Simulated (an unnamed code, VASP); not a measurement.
**Two plane-wave programs on PbO**

```
Pb O
1.0
     3.98040    0.00000    0.00000
     0.00000    3.98040    0.00000
     0.00000    0.00000    5.25146
Pb O
2 2
Cartesian
  0.0000 1.9902 1.1895
  1.9902 0.0000 4.0620
  0.0000 0.0000 0.0000
  1.9902 1.9902 0.0000
```

Change from the starting cell: uniaxial_z strain +5.0%.

Alike in both runs: task single point; functional HSE06; k mesh 4 × 4 × 4; no spin polarisation.

```csv
,VASP,unnamed code
version,VASP 6.6.1,unnamed code
potentials or method,"VASP PAW PBE potentials, release 64 (Pb_d, O)","plane waves, PAW"
plane-wave cutoff (eV),520,420
occupations,"gaussian, width 0.01 eV",fixed
valence electrons in the cell,40,40
```

```tsv
	VASP	unnamed code	unnamed code less VASP
gap on the k mesh at the Fermi level (eV)	2.13	2.12	-0.006
pressure (GPa)	0.0	-0.2	-0.18
traceless stress, the component that is largest in VASP (GPa)	-0.06	-0.04	+0.021
rms of the force components (eV/Å)	0.081	0.106	+0.0255
```

Atom by atom the forces differ by 0.026 eV/Å (rms over components). The unnamed code's warnings: stress exchange threshold loose, stress scf threshold loose.

Spin-orbit coupling is off throughout.

Run times:

|  | VASP | unnamed code |
| --- | --- | --- |
| wall time | not given | 74 s |
| run on | 2 cores (one MPI rank each) | 4 threads |
| processor | Intel Xeon 6975P-C (Granite Rapids) | Arm Neoverse N1 |
| launch command | `mpirun -np 2 vasp_std > vasp.out` | `dft run input.yaml --threads 4 --pin off --max-ram 5529MiB --backend cpu --events-out ev --progress --plain --runs-dir out` |

Each run was timed once on a host shared with other jobs, which can slow it. A time includes anything else that the run computed. The unnamed code was a development build.
